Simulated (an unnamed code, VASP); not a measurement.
**ReBPt in VASP and in the unnamed code**

Contents of INCAR:

```
SYSTEM = ReBPt
ALGO = Fast
EDIFF = 1E-6
EDIFFG = -0.04
ENCUT = 600
GGA = PE
IBRION = 2
ISIF = 3
ISMEAR = 0
LASPH = .True.
LCHARG = .False.
LREAL = .False.
LWAVE = .False.
NELM = 60
NSW = 90
PREC = Accurate
SIGMA = 0.1
```

Contents of KPOINTS:

```
k-points
0
Gamma
  6 6 4
  0 0 0
```

Contents of POSCAR:

```
ReBPt
1.0
    3.3371073300      0.0000000000      0.0000000000
    0.0000000000      3.3371073300      0.0000000000
    0.0000000000      0.0000000000      4.1552501900
Re B Pt
1 1 1
Direct
    0.0000000000      0.0000000000      0.5000000000
    0.0000000000      0.0000000000      0.0000000000
    0.5000000000      0.5000000000      0.0000000000
```

Input for the unnamed code:

```yaml
crystal:
  lattice:
    - [3.33710733, 0.0, 0.0]
    - [0.0, 3.33710733, 0.0]
    - [0.0, 0.0, 4.15525019]
  atoms:
    - { symbol: Re, position: [0.0, 0.0, 0.5] }
    - { symbol: B, position: [0.0, 0.0, 0.0] }
    - { symbol: Pt, position: [0.5, 0.5, 0.0] }
basis:
  ecutwfc: 420
kpoints:
  mp_grid: { grid: [6, 6, 4] }
hamiltonian:
  xc: pbe
scf:
  occupations: { method: gaussian, width: 0.1 }
  lower_state_search: "off"
output:
  forces: true
  stress: true
  eigenvalues: true
relax:
  adjacent_minimum: "off"
  f_tol: 0.04
  max_steps: 70
  cell: { stress_tol: 0.4 }
```

Alike in both runs: task relaxation of cell and atoms; functional PBE; k mesh 6 × 6 × 4; occupations gaussian, width 0.1 eV; no spin polarisation.

```csv
,VASP,unnamed code
version,VASP 6.6.1,unnamed code
potentials or method,"VASP PAW PBE potentials, release 64 (Re, B, Pt), cutoff 600 eV","scalar-relativistic, plane waves, PAW"
valence electrons in the cell,20,36
```

VASP gave:

| Quantity | Value |
| --- | --- |
| gap on the k mesh at the Fermi level, each at its own relaxed structure (eV) | none |
| relaxed volume (Å³/atom) | 13.11 |
| relaxed length of the cell vector where the two differ most in proportion (Å) | 4.141 |

Problem. Estimate the unnamed code's values.

Solution. gap on the k mesh at the Fermi level, each at its own relaxed structure (eV): none; relaxed volume (Å³/atom): 13.09; relaxed length of the cell vector where the two differ most in proportion (Å): 4.134.

A gap of «none» marks a metal or a gap that the smearing closes. VASP's potentials hold 20 valence electrons a cell and the unnamed code's 36, so a difference there can come from the potentials and not from the codes.

The k mesh is coarse, so the values compare programs but aren't converged. Spin-orbit coupling is off throughout. Noted on VASP's run: the volume moved by over 15 %.

How long it took:

|  | VASP | unnamed code |
| --- | --- | --- |
| wall time | not given | 12 s |
| run on | 1 core | 1 thread |
| processor | AMD EPYC 7R13 | Arm Neoverse V1 |
| launch command | `mpirun -np 1 vasp_std > vasp.out` | `dft run input.yaml --threads 1 --pin off --max-ram 2560MiB --backend cpu --events-out ev --progress --plain --runs-dir out` |

Each time is that of a single run on a host shared with other jobs, which can slow it. The unnamed code's time covers its whole relaxation, of 6 steps. The unnamed code was a development build.
